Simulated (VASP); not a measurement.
# Sn11H10 in VASP: further runs

The runs below take Sn11H10 through single point, with PBE.

Program: VASP 6.6.1. These are calculated values, not measurements. Logs are shortened: lines on timing, memory, paths and dates and some standing lists are left out, and cuts for length are marked.

### Step 1. The cell of the first run

The cell holds a wire or tube with vacuum around it, 21 atoms: a = 18.900 Å, b = 21.300 Å, c = 4.706 Å, α = 90.00°, β = 90.00°, γ = 90.00°.

### Step 2. Single point, PBE

File INCAR:

```
PREC = Accurate
ENCUT = 520
EDIFF = 1E-6
ISMEAR = 0
SIGMA = 0.05
LREAL = Auto
LASPH = True
NELM = 60
ALGO = Normal
ISIF = 2
LWAVE = False
LCHARG = False
GGA = PE
NBANDS = 98
KPAR = 2
```

File KPOINTS:

```
regular mesh
0
Gamma
  1 1 12
```

File POSCAR:

```
Sn11H10
1.0
   18.9000000000      0.0000000000      0.0000000000
    0.0000000000     21.3000000000      0.0000000000
    0.0000000000      0.0000000000      4.7055477920
Sn H
11 10
Direct
    0.5622426957      0.5000000000      0.0000000000
    0.6867280870      0.5781062149      0.0000000000
    0.4377573043      0.6562124297      0.5000000000
    0.4377573043      0.3437875703      0.5000000000
    0.5622426957      0.7343186446      0.5000000000
    0.5622426957      0.4218937851      0.5000000000
    0.6867280870      0.6562124297      0.5000000000
    0.3132719130      0.4218937851      0.5000000000
    0.3132719130      0.5000000000      0.0000000000
    0.4377573043      0.5781062149      0.0000000000
    0.4377573043      0.2656813554      0.0000000000
    0.7610335959      0.5314845030      0.0000000000
    0.3634517954      0.7028341416      0.5000000000
    0.5622426957      0.7809403564      0.2015492816
    0.5622426957      0.7809403564      0.7984507184
    0.6365482046      0.3752720733      0.5000000000
    0.7610335959      0.7028341416      0.5000000000
    0.2389664041      0.3752720733      0.5000000000
    0.2389664041      0.5466217119      0.0000000000
    0.5120628133      0.2190596436      0.0000000000
    0.3634517954      0.2190596436      0.0000000000
```

Potentials or basis: VASP PAW PBE potentials, release 64 (Sn_d, H).

On the command line:

```
> cat potpaw_PBE.64/Sn_d/POTCAR potpaw_PBE.64/H/POTCAR > POTCAR
> mpirun -np 2 vasp_std > vasp.out
```

OUTCAR:

```text
PREC = Accurate
   ENCUT = 520
   EDIFF = 1E-6
   ISMEAR = 0
   LREAL = Auto
   LASPH = True
   NELM = 60
   ISIF = 2
   GGA = PE

 ion  position               nearest neighbor table
   1  0.562  0.500  0.000-   2 2.88   6 2.88   6 2.88  10 2.88
   2  0.687  0.578  0.000-  12 1.72   7 2.88   7 2.88   1 2.88
   3  0.438  0.656  0.500-  13 1.72  10 2.88  10 2.88   5 2.88
   4  0.438  0.344  0.500-   8 2.88   6 2.88  11 2.88  11 2.88
   5  0.562  0.734  0.500-  14 1.72  15 1.72   7 2.88   3 2.88
   6  0.562  0.422  0.500-  16 1.72   4 2.88   1 2.88   1 2.88
   7  0.687  0.656  0.500-  17 1.72   2 2.88   2 2.88   5 2.88
   8  0.313  0.422  0.500-  18 1.72   4 2.88   9 2.88   9 2.88
   9  0.313  0.500  0.000-  19 1.72  10 2.88   8 2.88   8 2.88
  10  0.438  0.578  0.000-   3 2.88   3 2.88   9 2.88   1 2.88
  11  0.438  0.266  0.000-  21 1.72  20 1.72   4 2.88   4 2.88
  12  0.761  0.531  0.000-   2 1.72
  13  0.363  0.703  0.500-   3 1.72
  14  0.562  0.781  0.202-   5 1.72
  15  0.562  0.781  0.798-   5 1.72
  16  0.637  0.375  0.500-   6 1.72
  17  0.761  0.703  0.500-   7 1.72
  18  0.239  0.375  0.500-   8 1.72
  19  0.239  0.547  0.000-   9 1.72
  20  0.512  0.219  0.000-  11 1.72
  21  0.363  0.219  0.000-  11 1.72

  LATTYP: Found a simple orthorhombic cell.
 ALAT       =     4.7055477920
 B/A-ratio  =     4.0165355524
 C/A-ratio  =     4.5265718130

  Lattice vectors:

 A1 = (   0.0000000000,   0.0000000000,   4.7055477920)
 A2 = (  18.9000000000,   0.0000000000,   0.0000000000)
 A3 = (   0.0000000000,  21.3000000000,   0.0000000000)

Analysis of symmetry for initial positions (statically):
=====================================================================
 Subroutine PRICEL returns:
 Original cell was already a primitive cell.

 Routine SETGRP: Setting up the symmetry group for a
 simple orthorhombic supercell.

 Subroutine GETGRP returns: Found  2 space group operations
 (whereof  2 operations were pure point group operations)
 out of a pool of  8 trial point group operations.

The static configuration has the point symmetry C_1h.

Analysis of symmetry for dynamics (positions and initial velocities):
=====================================================================
 Subroutine PRICEL returns:
 Original cell was already a primitive cell.

 Routine SETGRP: Setting up the symmetry group for a
 simple orthorhombic supercell.

 Subroutine GETGRP returns: Found  2 space group operations
 (whereof  2 operations were pure point group operations)
[... 128 lines left out ...]
   ISIF   =      2    stress and relaxation
   ISYM   =      2    0-nonsym 1-usesym 2-fastsym
   POTIM  = 0.5000    time-step for ionic-motion
   TEBEG  =    0.0;   TEEND  =   0.0 temperature during run
   PSTRESS=    0.0 pullay stress
   NELECT =     164.0000    total number of electrons
   NUPDOWN=      -1.0000    fix difference up-down
   EMIN   =  10.00;   EMAX   =-10.00  energy-range for DOS
   EFERMI =   0.00;   METHOD = LEGACY
   ISMEAR =     0;   SIGMA  =   0.05  broadening in eV -4-tet -1-fermi 0-gaus
   EFERMI_NEDOS =   21; number of points for ismear=-14 and -15
   IALGO  =     38    algorithm
   IMIX   =      4    mixing-type and parameters
     AMIX     =   0.40;   BMIX     =  1.00
     AMIX_MAG =   1.60;   BMIX_MAG =  1.00
  volume/ion in A,a.u.               =      90.21       608.74
  Fermi-wavevector in a.u.,A,eV,Ry     =   0.724223  1.368583  7.136239  0.524499
  Thomas-Fermi vector in A             =   1.814638
   LORBIT       =      0    0 simple, 1 ext, 2 COOP (PROOUT), +10 PAW based schemes
   GGA     = PE    functional components
   LHFCALC =     F    Hartree Fock is set to
   AEXX    =    0.0000 exact exchange contribution
   IVDW    =     0    specifies the selected vdW correction
   LEPSILON=     F    determine dielectric tensor
   LRPA    =     F    only Hartree local field effects (RPA)
 non-spin polarized calculation
 Gauss-broadening in eV      SIGMA  =   0.05
  energy-cutoff  :      520.00
  volume of cell :     1894.31
 maximum number of plane-waves:     51065
 NGX is ok and might be reduce to   144

 number of electron     163.9999992 magnetization

 Free energy of the ion-electron system (eV)
  ---------------------------------------------------
  ext. energy  EPLUGINS =         0.00000000
  ---------------------------------------------------
  free energy    TOTEN  =       -71.69396975 eV

  energy without entropy =      -71.69396975  energy(sigma->0) =      -71.69396975

 E-fermi :  -2.4762     XC(G=0):  -2.6691

 val. band max:       -2.7319955366   @ k =   0.0000   0.0000   0.0000
 cond. band min:      -1.7295379795   @ k =   0.0000   0.0000   0.0000
 fundamental gap:      1.0024575570
 Fermi energy:        -2.4762115857

 k-point     1 :       0.0000    0.0000    0.0000
  band No.  band energies     occupation
      1     -23.9024      2.00000
      2     -23.8885      2.00000
      3     -23.8843      2.00000
      4     -23.8714      2.00000
      5     -23.8563      2.00000
      6     -23.8485      2.00000
[... 668 lines left out ...]
     93       1.0239      0.00000
     94       1.1003      0.00000
 [bands above 94 left out]

------------------------ aborting loop because EDIFF is reached ----------------------------------------

  FORCE on cell =-STRESS in cart. coord.  units (eV):
  Direction    XX          YY          ZZ          XY          YZ          ZX
  --------------------------------------------------------------------------------------
  -------------------------------------------------------------------------------------
  Total       -1.6154605     -2.0097860     -1.5918897     -0.1919495      0.0000000      0.0000000
  in kB       -1.3663291     -1.6998430     -1.3463934     -0.1623476      0.0000000      0.0000000
  external PRESSURE =      -1.4708552 kB  Pullay stress =       0.0000000 kB

 VOLUME and BASIS-vectors are now :
 -----------------------------------------------------------------------------
  energy-cutoff  :      520.00
  volume of cell :     1894.31
      direct lattice vectors                 reciprocal lattice vectors
    18.900000000  0.000000000  0.000000000     0.052910053  0.000000000  0.000000000
     0.000000000 21.300000000  0.000000000     0.000000000  0.046948357  0.000000000
     0.000000000  0.000000000  4.705547792     0.000000000  0.000000000  0.212515109

 POSITION                                       TOTAL-FORCE (eV/Angst)
 -----------------------------------------------------------------------------------
     10.62639     10.65000      0.00000         0.074088     -0.005868      0.000000
     12.97916     12.31366      0.00000        -0.360332      0.388200      0.000000
      8.27361     13.97732      2.35277         0.496287     -0.213892      0.000000
      8.27361      7.32268      2.35277        -0.007382     -0.105346      0.000000
     10.62639     15.64099      2.35277         0.017219     -0.486590      0.000000
     10.62639      8.98634      2.35277        -0.483645      0.265562      0.000000
[... 13 lines left out ...]
      9.67799      4.66597      0.00000         0.078473     -0.134230      0.000000
      6.86924      4.66597      0.00000        -0.081304     -0.141892      0.000000
 -----------------------------------------------------------------------------------
    total drift:                                0.013050      0.000969      0.000000

  FREE ENERGIE OF THE ION-ELECTRON SYSTEM (eV)
  ---------------------------------------------------
  free  energy   TOTEN  =       -71.6939697533 eV

  energy  without entropy=      -71.6939697533  energy(sigma->0) =      -71.69396975
```

OSZICAR:

```text
N       E                     dE             d eps       ncg     rms          rms(c)
DAV:   1     0.125225585119E+04    0.12523E+04   -0.73686E+04  1796   0.138E+03
DAV:   2     0.461097745893E+02   -0.12061E+04   -0.11863E+04  1554   0.332E+02
DAV:   3    -0.698350305221E+02   -0.11594E+03   -0.11542E+03  1608   0.134E+02
DAV:   4    -0.746580561882E+02   -0.48230E+01   -0.48077E+01  1576   0.308E+01
[... 18 lines left out ...]
DAV:  23    -0.716939597933E+02   -0.79619E-05   -0.24765E-07   984   0.227E-03    0.289E-04
DAV:  24    -0.716939652954E+02   -0.55021E-05   -0.20714E-07   956   0.183E-03    0.255E-04
DAV:  25    -0.716939677597E+02   -0.24643E-05   -0.77464E-08   960   0.111E-03    0.113E-04
DAV:  26    -0.716939692096E+02   -0.14499E-05   -0.43365E-08   924   0.921E-04    0.105E-04
DAV:  27    -0.716939697533E+02   -0.54369E-06   -0.14091E-08   912   0.807E-04
   1 F= -.71693970E+02 E0= -.71693970E+02  d E =-.101310E-13
```

stdout:

```text
POSCAR found type information on POSCAR SnH
 POSCAR found :  2 types and      21 ions
 scaLAPACK will be used
 LDA part: xc-table for (Slater+PW92), standard interpolation
 POSCAR, INCAR and KPOINTS ok, starting setup
 FFT: planning ... GRIDC
 FFT: planning ... GRID_SOFT
 FFT: planning ... GRID
 WAVECAR not read
 entering main loop
```

It took 27 min on 2 MPI ranks of Intel Xeon 6975P-C (Granite Rapids), shared host; peak memory 1.9 GiB.

What came out:

| Item | Value |
| --- | --- |
| Free energy | -71.6940 eV |
| Largest force | 0.552 eV/Å |
| Band gap on the k mesh | 1.00 eV |

Forces on the atoms (eV/Å):
```
Sn   0.074 -0.006  0.000
Sn  -0.360  0.388  0.000
Sn   0.496 -0.214  0.000
Sn  -0.007 -0.105  0.000
Sn   0.017 -0.487  0.000
Sn  -0.484  0.266  0.000
Sn  -0.421 -0.297  0.000
Sn   0.401  0.337  0.000
Sn   0.366 -0.367  0.000
Sn  -0.077  0.009  0.000
Sn   0.005  0.544  0.000
H    0.178 -0.142  0.000
H   -0.204  0.129  0.000
H    0.004  0.109 -0.047
H    0.004  0.109  0.047
H    0.194 -0.145  0.000
H    0.193  0.150  0.000
H   -0.186 -0.160  0.000
H   -0.192  0.159  0.000
H    0.078 -0.134  0.000
H   -0.081 -0.142  0.000
```

Caveat: spin-orbit coupling is left out, which moves the levels of the heavy elements.

### Step 3. Single point, PBE

This run uses another cell than the first one.

File INCAR:

```
PREC     = Accurate       # precision mode
ENCUT    = 520            # plane-wave cutoff, eV
EDIFF    = 1E-6           # SCF threshold, eV
ISMEAR   = 0              # smearing method
SIGMA    = 0.05           # smearing width, eV
LREAL    = Auto         
LASPH    = T              # aspherical terms in the spheres
NELM     = 60             # most SCF steps
ALGO     = Normal         # electronic algorithm
ISIF     = 2              # what is computed and relaxed
LWAVE    = F              # write WAVECAR
LCHARG   = F              # write CHGCAR
GGA      = PE             # functional
NBANDS   = 98             # bands
KPAR     = 2
```

File KPOINTS:

```
Automatic mesh
0
Gamma
  1 1 12
```

File POSCAR:

```
Sn11H10
1.0
   18.9000000000      0.0000000000      0.0000000000
    0.0000000000     21.3000000000      0.0000000000
    0.0000000000      0.0000000000      4.7222623884
Sn H
11 10
Direct
    0.5613499924      0.5003695066      0.0000000000
    0.6831659465      0.5793064387      0.0000000000
    0.4405276343      0.6535583345      0.5000000000
    0.4378440320      0.3444245264      0.5000000000
    0.5623130054      0.7313159098      0.5000000000
    0.5586170144      0.4243396290      0.5000000000
    0.6840564827      0.6541667091      0.5000000000
    0.3168841430      0.4235165564      0.5000000000
    0.3168153226      0.4985046021      0.0000000000
    0.4381597214      0.5776650350      0.0000000000
    0.4379109457      0.2695521116      0.0000000000
    0.7580805962      0.5317835119      0.0000000000
    0.3652151854      0.7007028315      0.5000000000
    0.5620590052      0.7796941321      0.2057363016
    0.5620590052      0.7796941321      0.7942636984
    0.6340047380      0.3771972194      0.5000000000
    0.7594278408      0.7011450085      0.5000000000
    0.2415710575      0.3763745775      0.5000000000
    0.2416180254      0.5457831028      0.0000000000
    0.5114910737      0.2208941549      0.0000000000
    0.3645865366      0.2205430445      0.0000000000
```

Potentials or basis: VASP PAW PBE potentials, release 64 (Sn_d, H).

On the command line:

```
> cat potpaw_PBE.64/Sn_d/POTCAR potpaw_PBE.64/H/POTCAR > POTCAR
> mpirun -np 2 vasp_std > vasp.out
```

It took 28 min on 2 MPI ranks of Intel Xeon 6975P-C (Granite Rapids), shared host; peak memory 1.9 GiB.

It converged, with:

```yaml
Free_energy: -71.7930 eV
Largest_force: 0.030 eV/Å
Band_gap_on_the_k_mesh: 1.11 eV
```

Forces in eV/Å, atoms in the order of the input:
```
Sn   0.002 -0.012  0.000
Sn   0.021 -0.009  0.000
Sn  -0.012 -0.008  0.000
Sn   0.000 -0.007  0.000
Sn  -0.004  0.028  0.000
Sn   0.019 -0.016  0.000
Sn   0.015 -0.004  0.000
Sn  -0.029 -0.010  0.000
Sn  -0.010  0.003  0.000
Sn   0.000  0.026  0.000
Sn   0.005 -0.015  0.000
H   -0.016  0.013  0.000
H    0.013 -0.008  0.000
H   -0.001 -0.011  0.020
H   -0.001 -0.011 -0.020
H   -0.015  0.014  0.000
H   -0.015 -0.008  0.000
H    0.014  0.013  0.000
H    0.014 -0.009  0.000
H   -0.015  0.015  0.000
H    0.014  0.015  0.000
```

Levels at points of the mesh, in eV from the valence-band top:
```
           k point  band 80  band 81  band 82  band 83  band 84  band 85
(0.00, 0.00, 0.00)    -0.67    -0.39     0.00     1.11     1.24     1.42
(0.00, 0.00, 0.50)    -1.29    -1.26    -1.20     1.96     2.09     2.30
```

Caveat: spin-orbit coupling is left out, which moves the levels of the heavy elements.
